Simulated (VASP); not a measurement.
# MoSeS in VASP: single point with PBE+D3(BJ)

Aim: the single point of MoSeS with PBE+D3(BJ).

Program: VASP 6.6.1. These are calculated values, not measurements. Logs are shortened: lines on timing, memory, paths and dates and some standing lists are left out, and cuts for length are marked.

## Step 1: The cell of the first run

The cell holds a slab with vacuum, 3 atoms: a = 3.174 Å, b = 3.174 Å, c = 24.219 Å, α = 90.00°, β = 90.00°, γ = 120.00°.

## Step 2: Single point, PBE+D3(BJ)

File INCAR:

```
SYSTEM = MoSeS
ALGO = Normal
DIPOL = 0.5 0.5 0.257
EDIFF = 1E-6
ENCUT = 400
GGA = PE
GGA_COMPAT = .FALSE.
IDIPOL = 3
ISIF = 2
ISMEAR = 0
IVDW = 12
LASPH = .TRUE.
LCHARG = .FALSE.
LDIPOL = .TRUE.
LREAL = .FALSE.
LWAVE = .FALSE.
NBANDS = 20
NELM = 120
NELMDL = -8
PREC = Accurate
SIGMA = 0.1
```

File KPOINTS:

```
k-points
0
G
  12 12 1
  0 0 0
```

File POSCAR:

```
MoSeS
1.0
    3.1742274613      0.0000000000      0.0000000000
   -1.5871137307      2.7489616189      0.0000000000
    0.0000000000      0.0000000000     24.2186764588
Mo S Se
1 1 1
Direct
    0.0000000000      0.0000000000      0.2600773621
    0.3333333333      0.6666666667      0.3245155962
    0.6666666667      0.3333333333      0.1858070158
```

Potentials or basis: VASP PAW PBE potentials, release 64 (Mo_sv, S, Se).

Command:

```bash
$ cat potpaw_PBE.64/Mo_sv/POTCAR potpaw_PBE.64/S/POTCAR potpaw_PBE.64/Se/POTCAR > POTCAR
$ mpirun -np 1 vasp_std > vasp.out
```

OUTCAR:

```text
SYSTEM = MoSeS
   EDIFF = 1E-6
   ENCUT = 400
   GGA = PE
   ISIF = 2
   ISMEAR = 0
   IVDW = 12
   LASPH = .TRUE.
   LREAL = .FALSE.
   NELM = 120
   NELMDL = -8
   PREC = Accurate
 IVDW          = 12

 ion  position               nearest neighbor table
   1  0.000  0.000  0.260-   2 2.41   2 2.41   2 2.41   3 2.57   3 2.57   3 2.57
   2  0.333  0.667  0.325-   1 2.41   1 2.41   1 2.41
   3  0.667  0.333  0.186-   1 2.57   1 2.57   1 2.57

  LATTYP: Found a hexagonal cell.
 ALAT       =     3.1742274613
 C/A-ratio  =     7.6297860673

  Lattice vectors:

 A1 = (   3.1742274613,   0.0000000000,   0.0000000000)
 A2 = (  -1.5871137307,   2.7489616189,   0.0000000000)
 A3 = (   0.0000000000,   0.0000000000,  24.2186764588)

Analysis of symmetry for initial positions (statically):
=====================================================================
 Subroutine PRICEL returns:
 Original cell was already a primitive cell.

 Routine SETGRP: Setting up the symmetry group for a
 hexagonal supercell.

 Subroutine GETGRP returns: Found  6 space group operations
 (whereof  6 operations were pure point group operations)
 out of a pool of 24 trial point group operations.

The static configuration has the point symmetry C_3v.

Analysis of symmetry for dynamics (positions and initial velocities):
=====================================================================
 Subroutine PRICEL returns:
 Original cell was already a primitive cell.

 Routine SETGRP: Setting up the symmetry group for a
 hexagonal supercell.

 Subroutine GETGRP returns: Found  6 space group operations
 (whereof  6 operations were pure point group operations)
 out of a pool of 24 trial point group operations.

The dynamic configuration has the point symmetry C_3v.

 Subroutine INISYM returns: Found  6 space group operations
 (whereof  6 operations are pure point group operations),
 and found     1 'primitive' translations

----------------------------------------------------------------------------------------

                                     Primitive cell

  volume of cell :     211.3280

  direct lattice vectors                    reciprocal lattice vectors
     3.174227461  0.000000000  0.000000000     0.315037285  0.181886861  0.000000000
    -1.587113731  2.748961619  0.000000000     0.000000000  0.363773722  0.000000000
     0.000000000  0.000000000 24.218676459     0.000000000  0.000000000  0.041290448

  length of vectors
     3.174227461  3.174227461 24.218676459     0.363773722  0.363773722  0.041290448

  position of ions in fractional coordinates (direct lattice)
     0.000000000  0.000000000  0.260077362
     0.333333333  0.666666667  0.324515596
     0.666666667  0.333333333  0.185807016

  ion indices of the primitive-cell ions
   primitive index   ion index
                 1           1
                 2           2
                 3           3

----------------------------------------------------------------------------------------

 KPOINTS: k-points

Automatic generation of k-mesh.
 Grid dimensions read from file:
 generate k-points for:   12   12    1

 Generating k-lattice:

  Cartesian coordinates                     Fractional coordinates (reciprocal lattice)
     0.026253107  0.015157238  0.000000000     0.083333333  0.000000000  0.000000000
     0.000000000  0.030314477  0.000000000     0.000000000  0.083333333  0.000000000
     0.000000000  0.000000000  0.041290448     0.000000000  0.000000000  1.000000000

  Length of vectors
     0.030314477  0.030314477  0.041290448

  Shift w.r.t. Gamma in fractional coordinates (k-lattice)
     0.000000000  0.000000000  0.000000000

 Subroutine IBZKPT returns following result:
 ===========================================

 Found     19 irreducible k-points:

 Following reciprocal coordinates:
            Coordinates               Weight
  0.000000  0.000000  0.000000      1.000000
  0.083333  0.000000  0.000000      6.000000
  0.166667  0.000000  0.000000      6.000000
  0.250000  0.000000  0.000000      6.000000
  0.333333  0.000000  0.000000      6.000000
  0.416667  0.000000  0.000000      6.000000
[... 11 lines left out ...]
  0.333333  0.250000  0.000000     12.000000
  0.333333  0.333333  0.000000      2.000000
   k-points           NKPTS =     19   k-points in BZ     NKDIM =     19   number of bands    NBANDS=     20
   number of dos      NEDOS =    301   number of ions     NIONS =      3
   total plane-waves  NPLWV =  92160
   dimension x,y,z NGX =    24 NGY =   24 NGZ =  160
   dimension x,y,z NGXF=    48 NGYF=   48 NGZF=  320
   ions per type =               1   1   1
   NGX,Y,Z   is equivalent  to a cutoff of  12.57, 12.57, 10.98 a.u.
   NGXF,Y,Z  is equivalent  to a cutoff of  25.14, 25.14, 21.97 a.u.
 SYSTEM =  MoSeS
   PREC   = accura    normal or accurate (medium, high low for compatibility)
   ISTART =      0    job   : 0-new  1-cont  2-samecut
   ICHARG =      2    charge: 1-file 2-atom 10-const
   ISPIN  =      1    spin polarized calculation?
   LNONCOLLINEAR =      F non collinear calculations
   LSORBIT =      F    spin-orbit coupling
   LASPH  =      T    aspherical Exc in radial PAW
   ENCUT  =  400.0 eV  29.40 Ry    5.42 a.u.   5.18  5.18 39.49*2*pi/ulx,y,z
   NELM   =    120;   NELMIN=  2; NELMDL= -8     # of ELM steps
   EDIFF  = 0.1E-05   stopping-criterion for ELM
   LREAL  =      F    real-space projection
   EDIFFG = 0.1E-04   stopping-criterion for IOM
   NSW    =      0    number of steps for IOM
   IBRION =     -1    ionic relax: 0-MD 1-quasi-New 2-CG
   NFREE  =      0    steps in history (QN), initial steepest desc. (CG)
   ISIF   =      2    stress and relaxation
   ISYM   =      2    0-nonsym 1-usesym 2-fastsym
   POTIM  = 0.5000    time-step for ionic-motion
   TEBEG  =    0.0;   TEEND  =   0.0 temperature during run
   PSTRESS=    0.0 pullay stress
   NELECT =      26.0000    total number of electrons
   NUPDOWN=      -1.0000    fix difference up-down
   EMIN   =  10.00;   EMAX   =-10.00  energy-range for DOS
   EFERMI =   0.00;   METHOD = LEGACY
   ISMEAR =     0;   SIGMA  =   0.10  broadening in eV -4-tet -1-fermi 0-gaus
   EFERMI_NEDOS =   21; number of points for ismear=-14 and -15
   IALGO  =     38    algorithm
   IMIX   =      4    mixing-type and parameters
     AMIX     =   0.40;   BMIX     =  1.00
     AMIX_MAG =   1.60;   BMIX_MAG =  1.00
  volume/ion in A,a.u.               =      70.44       475.37
  Fermi-wavevector in a.u.,A,eV,Ry     =   0.814230  1.538671  9.020253  0.662970
  Thomas-Fermi vector in A             =   1.924099
   LORBIT       =      0    0 simple, 1 ext, 2 COOP (PROOUT), +10 PAW based schemes
   GGA     = PE    functional components
   LHFCALC =     F    Hartree Fock is set to
   AEXX    =    0.0000 exact exchange contribution
   IVDW    =    12    specifies the selected vdW correction
   LEPSILON=     F    determine dielectric tensor
   LRPA    =     F    only Hartree local field effects (RPA)
 non-spin polarized calculation
 Gauss-broadening in eV      SIGMA  =   0.10
  energy-cutoff  :      400.00
  volume of cell :      211.33
 maximum number of plane-waves:      3871
 NGX is ok and might be reduce to    24
   NGX = 11   NGY = 11   NGZ = 79

 dipolmoment           0.000000      0.000000     -0.000011 electrons x Angstroem

 number of electron      26.0000001 magnetization

 dipolmoment           0.000000      0.000000      0.030329 electrons x Angstroem

 Free energy of the ion-electron system (eV)
  ---------------------------------------------------
  ext. energy  EPLUGINS =         0.00000000
  ---------------------------------------------------
  free energy    TOTEN  =       -20.13991345 eV

  energy without entropy =      -20.13635639  energy(sigma->0) =      -20.13813492

 E-fermi :  -1.5271     XC(G=0):  -3.3366

 val. band max:       -1.7195264072   @ k =   0.2500   0.2500   0.0000
 cond. band min:      -1.4526944172   @ k =   0.2500   0.2500   0.0000
 fundamental gap:      0.2668319900
 Fermi energy:        -1.5271199191

 k-point     1 :       0.0000    0.0000    0.0000
  band No.  band energies     occupation
      1     -63.1798      2.00000
      2     -37.2954      2.00000
      3     -37.1340      2.00000
      4     -37.1340      2.00000
      5     -16.6964      2.00000
      6     -15.5541      2.00000
[... 12 lines left out ...]
     19       3.1112      0.00000
     20       3.3203      0.00000

 k-point     2 :       0.0833    0.0000    0.0000
  band No.  band energies     occupation
      1     -63.1772      2.00000
      2     -37.2905      2.00000
      3     -37.1594      2.00000
      4     -37.1398      2.00000
      5     -16.5871      2.00000
      6     -15.5000      2.00000
[... 12 lines left out ...]
     19       3.2671      0.00000
     20       3.4686      0.00000

 k-point     3 :       0.1667    0.0000    0.0000
  band No.  band energies     occupation
      1     -63.1702      2.00000
      2     -37.2768      2.00000
      3     -37.2284      2.00000
      4     -37.1556      2.00000
      5     -16.2734      2.00000
      6     -15.3454      2.00000
[... 12 lines left out ...]
     19       3.6961      0.00000
     20       3.8901      0.00000

 k-point     4 :       0.2500    0.0000    0.0000
  band No.  band energies     occupation
      1     -63.1606      2.00000
      2     -37.3226      2.00000
      3     -37.2574      2.00000
      4     -37.1774      2.00000
      5     -15.8049      2.00000
      6     -15.1085      2.00000
[... 314 lines left out ...]
 k-point    18 :       0.3333    0.2500    0.0000
  band No.  band energies     occupation
      1     -63.1379      2.00000
      2     -37.4385      2.00000
      3     -37.3315      2.00000
      4     -37.2129      2.00000
      5     -14.5115      2.00000
      6     -14.2544      2.00000
[... 12 lines left out ...]
     19       5.6195      0.00000
     20       6.3489      0.00000

 k-point    19 :       0.3333    0.3333    0.0000
  band No.  band energies     occupation
      1     -63.1366      2.00000
      2     -37.3967      2.00000
      3     -37.3886      2.00000
      4     -37.2103      2.00000
      5     -14.3759      2.00000
      6     -14.2489      2.00000
[... 12 lines left out ...]
     19       6.3899      0.00000
     20       6.4635      0.00000

------------------------ aborting loop because EDIFF is reached ----------------------------------------

 vacuum level on the upper side and lower side of the slab       (xc-potential included)         0.298        -0.315

 Edisp (eV)   -1.01738

 E8    (eV) :    -0.4545

  FORCE on cell =-STRESS in cart. coord.  units (eV):
  Direction    XX          YY          ZZ          XY          YZ          ZX
  --------------------------------------------------------------------------------------
  -------------------------------------------------------------------------------------
  Total      -0.06092    -0.06092    -0.11017     0.00000     0.00000     0.00000
  in kB      -0.46183    -0.46183    -0.83523     0.00000     0.00000     0.00000
  external pressure =       -0.59 kB  Pullay stress =        0.00 kB

 VOLUME and BASIS-vectors are now :
 -----------------------------------------------------------------------------
  energy-cutoff  :      400.00
  volume of cell :      211.33
      direct lattice vectors                 reciprocal lattice vectors
     3.174227461  0.000000000  0.000000000     0.315037285  0.181886861  0.000000000
    -1.587113731  2.748961619  0.000000000     0.000000000  0.363773722  0.000000000
     0.000000000  0.000000000 24.218676459     0.000000000  0.000000000  0.041290448

 POSITION                                       TOTAL-FORCE (eV/Angst)
 -----------------------------------------------------------------------------------
      0.00000      0.00000      6.29873         0.000000     -0.000000      0.057273
     -0.00000      1.83264      7.85934         0.000000     -0.000000     -0.026571
      1.58711      0.91632      4.50000        -0.000000      0.000000     -0.030701
 -----------------------------------------------------------------------------------
    total drift:                               -0.000000      0.000000     -0.000056

  FREE ENERGIE OF THE ION-ELECTRON SYSTEM (eV)
  ---------------------------------------------------
  free  energy   TOTEN  =       -21.1572894480 eV

  energy  without entropy=      -21.1537323898  energy(sigma->0) =      -21.15551092

 vacuum level on the upper side and lower side of the slab         3.509         2.904
```

Wall time 81 s (1 thread of AMD EPYC 9R14 (Zen 4), shared host); peak memory 0.26 GiB.

Results:

```yaml
Free_energy: -21.1573 eV
Largest_force: 0.057 eV/Å
Band_gap_on_the_k_mesh: zero (band 13 reaches -1.38 eV, above the bottom of band 14 at -1.45 eV)
Dispersion_energy_per_atom: -0.339 eV
```

Forces on the atoms (eV/Å):
```
Mo   0.000  0.000  0.057
S    0.000  0.000 -0.027
Se   0.000  0.000 -0.031
```
